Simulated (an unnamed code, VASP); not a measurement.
# One calculation of Cs, two programs

```
Cs
1.0
     8.79164    0.00000    0.00000
    -4.39582    7.61378    0.00000
     0.00000    0.00000    5.25972
Cs
3
Direct
  0.33333 0.66667 0.50000
  0.00000 0.00000 0.00000
  0.66667 0.33333 0.50000
```

Alike in both runs: functional PBE; k mesh 9 × 9 × 8; occupations gaussian, width 0.1 eV; no spin polarisation.

The unnamed code relaxed the structure, and its values are those at the end. VASP's run is a single point on that final structure, the one shown.

```csv
,VASP,unnamed code
version,VASP 6.6.1,unnamed code
potentials or method,"VASP PAW PBE potentials, release 64 (Cs_sv)","scalar-relativistic, plane waves, PAW"
plane-wave cutoff (eV),500,420
valence electrons in the cell,27,27
```

|  | VASP | unnamed code | unnamed code less VASP |
| --- | --- | --- | --- |
| gap on the k mesh at the Fermi level (eV) | none | none | - |
| pressure (GPa) | 0.0 | 0.0 | +0.01 |

A gap of «none» marks a metal or a gap that the smearing closes.

Neither program's run includes spin-orbit coupling.
